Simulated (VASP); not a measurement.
# InP (I-4m2) in VASP: single point with r2SCAN

Aim: the single point of InP with r2SCAN.

All numbers are computed with VASP 6.6.1; they aren't measurements. Logs are shortened: lines on timing, memory, paths and dates and some standing lists are left out, and cuts for length are marked.

## (1) The cell of the first run

The structure is tetragonal, space group I-4m2 (No. 119). Conventional cell: a = 4.135 Å, b = 4.135 Å, c = 5.970 Å, α = 90.00°, β = 90.00°, γ = 90.00°. Within 3.4 Å of In (site symmetry -4m2) lie 4 P at 2.55 Å. P (site symmetry -4m2) has 4 In at 2.55 Å within 3.4 Å.

## (2) Single point, r2SCAN (strained cell)

POSCAR reads:

```
InP
1.0
    0.0000000000      2.9239818075      2.9852174885
    2.9239818075      0.0000000000      2.9852174885
    2.9239818075      2.9239818075      0.0000000000
In P
1 1
Direct
    0.0000000000      0.0000000000      0.0000000000
    0.2500000000      0.2500000000      0.2500000000
```

INCAR.step1 reads:

```
PREC = Accurate
ENCUT = 550
ISMEAR = 0
SIGMA = 0.02
LREAL = False
LASPH = True
NELM = 120
NBANDS = 16
GGA = PE
ALGO = Normal
EDIFF = 1E-5
LWAVE = True
LCHARG = False
GGA_COMPAT = False
```

INCAR.step2 reads:

```
PREC = Accurate
ENCUT = 550
EDIFF = 1E-6
ISMEAR = 0
SIGMA = 0.02
LREAL = False
LASPH = True
NELM = 120
ALGO = Normal
ISIF = 2
LWAVE = False
LCHARG = False
METAGGA = R2SCAN
LMIXTAU = True
NBANDS = 16
ISTART = 1
GGA_COMPAT = False
```

KPOINTS reads:

```
Automatic mesh
0
Gamma
  8 8 8
```

Potentials or basis: VASP PAW PBE potentials, release 64 (In_d, P).

Started as:

```console
$ cat potpaw_PBE.64/In_d/POTCAR potpaw_PBE.64/P/POTCAR > POTCAR
$ cp INCAR.step1 INCAR
$ mpirun -np 1 vasp_std > vasp.out
$ cp INCAR.step2 INCAR
$ mpirun -np 1 vasp_std > vasp.out
```

OUTCAR:

```text
PREC = Accurate
   ENCUT = 550
   EDIFF = 1E-6
   ISMEAR = 0
   LREAL = False
   LASPH = True
   NELM = 120
   ISIF = 2
   METAGGA = R2SCAN
   ISTART = 1

 ion  position               nearest neighbor table
   1  0.000  0.000  0.000-   2 2.55   2 2.55   2 2.55   2 2.55
   2  0.250  0.250  0.250-   1 2.55   1 2.55   1 2.55   1 2.55

  LATTYP: Found a body centered tetragonal cell.
 ALAT       =     4.1351347283
 C/A-ratio  =     1.4438308228

  Lattice vectors:

 A1 = (  -2.9239818075,   0.0000000000,   2.9852174885)
 A2 = (   2.9239818075,   0.0000000000,   2.9852174885)
 A3 = (   0.0000000000,   2.9239818075,  -2.9852174885)

Analysis of symmetry for initial positions (statically):
=====================================================================
 Subroutine PRICEL returns:
 Original cell was already a primitive cell.

 Routine SETGRP: Setting up the symmetry group for a
 body centered tetragonal supercell.

 Subroutine GETGRP returns: Found  8 space group operations
 (whereof  8 operations were pure point group operations)
 out of a pool of 16 trial point group operations.

The static configuration has the point symmetry D_2d.

Analysis of symmetry for dynamics (positions and initial velocities):
=====================================================================
 Subroutine PRICEL returns:
 Original cell was already a primitive cell.

 Routine SETGRP: Setting up the symmetry group for a
 body centered tetragonal supercell.

 Subroutine GETGRP returns: Found  8 space group operations
 (whereof  8 operations were pure point group operations)
 out of a pool of 16 trial point group operations.

The dynamic configuration has the point symmetry D_2d.

 Subroutine INISYM returns: Found  8 space group operations
 (whereof  8 operations are pure point group operations),
 and found     1 'primitive' translations

----------------------------------------------------------------------------------------

                                     Primitive cell

  volume of cell :      51.0452

  direct lattice vectors                    reciprocal lattice vectors
     0.000000000  2.923981808  2.985217489    -0.170999696  0.170999696  0.167491984
     2.923981808  0.000000000  2.985217489     0.170999696 -0.170999696  0.167491984
     2.923981808  2.923981808  0.000000000     0.170999696  0.170999696 -0.167491984

  length of vectors
     4.178659242  4.178659242  4.135134728     0.294168926  0.294168926  0.294168926

  position of ions in fractional coordinates (direct lattice)
     0.000000000  0.000000000  0.000000000
     0.250000000  0.250000000  0.250000000

  ion indices of the primitive-cell ions
   primitive index   ion index
                 1           1
                 2           2

----------------------------------------------------------------------------------------

 KPOINTS: Automatic mesh

Automatic generation of k-mesh.
 Grid dimensions read from file:
 generate k-points for:    8    8    8

 Generating k-lattice:

  Cartesian coordinates                     Fractional coordinates (reciprocal lattice)
    -0.021374962  0.021374962  0.020936498     0.125000000  0.000000000  0.000000000
     0.021374962 -0.021374962  0.020936498     0.000000000  0.125000000  0.000000000
     0.021374962  0.021374962 -0.020936498     0.000000000  0.000000000  0.125000000

  Length of vectors
     0.036771116  0.036771116  0.036771116

  Shift w.r.t. Gamma in fractional coordinates (k-lattice)
     0.000000000  0.000000000  0.000000000

 Subroutine IBZKPT returns following result:
 ===========================================

 Found     59 irreducible k-points:

 Following reciprocal coordinates:
            Coordinates               Weight
  0.000000  0.000000  0.000000      1.000000
  0.125000  0.000000  0.000000      8.000000
  0.250000  0.000000  0.000000      8.000000
  0.375000 -0.000000  0.000000      8.000000
  0.500000  0.000000  0.000000      4.000000
  0.125000  0.125000  0.000000      2.000000
[... 16 lines left out ...]
  0.250000  0.000000  0.125000     16.000000
  0.375000  0.000000  0.125000     16.000000
 [... further k-points ...]
   k-points           NKPTS =     59   k-points in BZ     NKDIM =     59   number of bands    NBANDS=     16
   number of dos      NEDOS =    301   number of ions     NIONS =      2
   total plane-waves  NPLWV =  32768
   dimension x,y,z NGX =    32 NGY =   32 NGZ =   32
   dimension x,y,z NGXF=    64 NGYF=   64 NGZF=   64
   ions per type =               1   1
   NGX,Y,Z   is equivalent  to a cutoff of  12.73, 12.73, 12.87 a.u.
   NGXF,Y,Z  is equivalent  to a cutoff of  25.46, 25.46, 25.73 a.u.
 SYSTEM =  unknown system
   PREC   = accura    normal or accurate (medium, high low for compatibility)
   ISTART =      1    job   : 0-new  1-cont  2-samecut
   ICHARG =      0    charge: 1-file 2-atom 10-const
   ISPIN  =      1    spin polarized calculation?
   LNONCOLLINEAR =      F non collinear calculations
   LSORBIT =      F    spin-orbit coupling
   LASPH  =      T    aspherical Exc in radial PAW
   ENCUT  =  550.0 eV  40.42 Ry    6.36 a.u.   7.99  7.99  7.91*2*pi/ulx,y,z
   NELM   =    120;   NELMIN=  2; NELMDL=  0     # of ELM steps
   EDIFF  = 0.1E-05   stopping-criterion for ELM
   LREAL  =      F    real-space projection
   EDIFFG = 0.1E-04   stopping-criterion for IOM
   NSW    =      0    number of steps for IOM
   IBRION =     -1    ionic relax: 0-MD 1-quasi-New 2-CG
   NFREE  =      0    steps in history (QN), initial steepest desc. (CG)
   ISIF   =      2    stress and relaxation
   ISYM   =      2    0-nonsym 1-usesym 2-fastsym
   POTIM  = 0.5000    time-step for ionic-motion
   TEBEG  =    0.0;   TEEND  =   0.0 temperature during run
   PSTRESS=    0.0 pullay stress
   NELECT =      18.0000    total number of electrons
   NUPDOWN=      -1.0000    fix difference up-down
   EMIN   =  10.00;   EMAX   =-10.00  energy-range for DOS
   EFERMI =   0.00;   METHOD = LEGACY
   ISMEAR =     0;   SIGMA  =   0.02  broadening in eV -4-tet -1-fermi 0-gaus
   EFERMI_NEDOS =   21; number of points for ismear=-14 and -15
   IALGO  =     38    algorithm
   IMIX   =      4    mixing-type and parameters
     AMIX     =   0.40;   BMIX     =  1.00
     AMIX_MAG =   1.60;   BMIX_MAG =  1.00
  volume/ion in A,a.u.               =      25.52       172.24
  Fermi-wavevector in a.u.,A,eV,Ry     =   1.156593  2.185644 18.200614  1.337707
  Thomas-Fermi vector in A             =   2.293212
   LORBIT       =      0    0 simple, 1 ext, 2 COOP (PROOUT), +10 PAW based schemes
   METAGGA = R2SCAN    functional components
   LHFCALC =     F    Hartree Fock is set to
   AEXX    =    0.0000 exact exchange contribution
   IVDW    =     0    specifies the selected vdW correction
   LEPSILON=     F    determine dielectric tensor
   LRPA    =     F    only Hartree local field effects (RPA)
 non-spin polarized calculation
 Gauss-broadening in eV      SIGMA  =   0.02
  energy-cutoff  :      550.00
  volume of cell :       51.05
 maximum number of plane-waves:      1516
   NGX = 15   NGY = 15   NGZ = 15

 number of electron      18.0000007 magnetization

 Free energy of the ion-electron system (eV)
  ---------------------------------------------------
  ext. energy  EPLUGINS =         0.00000000
  ---------------------------------------------------
  free energy    TOTEN  =       -32.29480958 eV

  energy without entropy =      -32.29480958  energy(sigma->0) =      -32.29480958

 E-fermi :   5.0535     XC(G=0):  -9.8161

 val. band max:        4.8933087840   @ k =   0.0000   0.0000   0.0000
 cond. band min:       5.9431727172   @ k =   0.0000   0.0000   0.0000
 fundamental gap:      1.0498639332
 Fermi energy:         5.0535032410

 k-point     1 :       0.0000    0.0000    0.0000
  band No.  band energies     occupation
      1      -9.7768      2.00000
      2      -9.7676      2.00000
      3      -9.7676      2.00000
      4      -9.6008      2.00000
      5      -9.5977      2.00000
      6      -7.0422      2.00000
[... 8 lines left out ...]
     15      14.5905      0.00000
     16      14.9235      0.00000

 k-point     2 :       0.1250    0.0000    0.0000
  band No.  band energies     occupation
      1      -9.7918      2.00000
      2      -9.7654      2.00000
      3      -9.7600      2.00000
      4      -9.6010      2.00000
      5      -9.5972      2.00000
      6      -6.8579      2.00000
[... 8 lines left out ...]
     15      14.2345      0.00000
     16      14.7202      0.00000

 k-point     3 :       0.2500    0.0000    0.0000
  band No.  band energies     occupation
      1      -9.8379      2.00000
      2      -9.7490      2.00000
      3      -9.7434      2.00000
      4      -9.5996      2.00000
      5      -9.5937      2.00000
      6      -6.3454      2.00000
[... 8 lines left out ...]
     15      13.9386      0.00000
     16      14.4977      0.00000

 k-point     4 :       0.3750   -0.0000    0.0000
  band No.  band energies     occupation
      1      -9.8810      2.00000
      2      -9.7358      2.00000
      3      -9.7302      2.00000
      4      -9.5945      2.00000
      5      -9.5864      2.00000
      6      -5.6660      2.00000
[... 8 lines left out ...]
     15      14.8471      0.00000
     16      14.9310      0.00000
[... 324 lines left out ...]
 k-point    22 :       0.1250    0.0000    0.1250
  band No.  band energies     occupation
      1      -9.8034      2.00000
      2      -9.7608      2.00000
      3      -9.7530      2.00000
      4      -9.6066      2.00000
      5      -9.5928      2.00000
      6      -6.7941      2.00000
[... 8 lines left out ...]
     15      14.7946      0.00000
     16      15.1818      0.00000

 k-point    23 :       0.2500    0.0000    0.1250
  band No.  band energies     occupation
      1      -9.8425      2.00000
      2      -9.7437      2.00000
      3      -9.7373      2.00000
      4      -9.6112      2.00000
      5      -9.5874      2.00000
      6      -6.3884      2.00000
[... 8 lines left out ...]
     15      14.7360      0.00000
     16      15.7899      0.00000

 k-point    24 :       0.3750    0.0000    0.1250
  band No.  band energies     occupation
      1      -9.8815      2.00000
      2      -9.7300      2.00000
      3      -9.7235      2.00000
      4      -9.6087      2.00000
      5      -9.5819      2.00000
      6      -5.7489      2.00000
[... 8 lines left out ...]
     15      15.3230      0.00000
     16      15.5411      0.00000

 [... further k-points ...]

------------------------ aborting loop because EDIFF is reached ----------------------------------------

  FORCE on cell =-STRESS in cart. coord.  units (eV):
  Direction    XX          YY          ZZ          XY          YZ          ZX
  --------------------------------------------------------------------------------------
  -------------------------------------------------------------------------------------
  Total        0.2761438      0.2761438     -0.0320212      0.0000000      0.0000000     -0.0000000
  in kB        8.6674341      8.6674341     -1.0050607      0.0000000      0.0000000     -0.0000000
  external PRESSURE =       5.4432692 kB  Pullay stress =       0.0000000 kB

 VOLUME and BASIS-vectors are now :
 -----------------------------------------------------------------------------
  energy-cutoff  :      550.00
  volume of cell :       51.05
      direct lattice vectors                 reciprocal lattice vectors
     0.000000000  2.923981808  2.985217489    -0.170999696  0.170999696  0.167491984
     2.923981808  0.000000000  2.985217489     0.170999696 -0.170999696  0.167491984
     2.923981808  2.923981808  0.000000000     0.170999696  0.170999696 -0.167491984

 POSITION                                       TOTAL-FORCE (eV/Angst)
 -----------------------------------------------------------------------------------
      0.00000      0.00000      0.00000         0.000000     -0.000000      0.000000
      1.46199      1.46199      1.49261        -0.000000      0.000000     -0.000000
 -----------------------------------------------------------------------------------
    total drift:                               -0.000000     -0.000000     -0.000000

  FREE ENERGIE OF THE ION-ELECTRON SYSTEM (eV)
  ---------------------------------------------------
  free  energy   TOTEN  =       -32.2948095809 eV

  energy  without entropy=      -32.2948095809  energy(sigma->0) =      -32.29480958
```

It took 98 s on 1 thread of Intel Xeon (Emerald Rapids), shared host; peak memory 0.21 GiB.

What came out:

- Free energy: -32.2948 eV
- Pressure: 0.5 GPa
- Band gap on the k mesh: 1.05 eV

Levels at points of the mesh, in eV from the valence-band top:
| k point | band 5 | band 6 | band 7 | band 8 | band 9 | band 10 | band 11 | band 12 | band 13 | band 14 |
| --- | --- | --- | --- | --- | --- | --- | --- | --- | --- | --- |
| (0.00, 0.00, 0.00) | -14.49 | -11.94 | -0.11 | 0.00 | 0.00 | 1.05 | 4.40 | 4.40 | 4.43 | 9.01 |
| (0.50, 0.00, 0.00) | -14.48 | -10.18 | -5.84 | -1.09 | -0.95 | 1.79 | 5.06 | 5.20 | 7.49 | 9.98 |
| (0.50, 0.50, 0.00) | -14.46 | -9.57 | -5.94 | -2.32 | -2.32 | 2.08 | 2.64 | 9.61 | 10.19 | 10.19 |
| (0.50, 0.00, 0.50) | -14.45 | -9.49 | -5.80 | -2.44 | -2.43 | 1.96 | 2.45 | 9.82 | 10.09 | 10.21 |

Caveat: the cell differs from its parent crystal (strained cell); the PAW data sets were made with another functional, which shifts forces and pressure a little; spin-orbit coupling is left out, which moves the levels of the heavy elements.
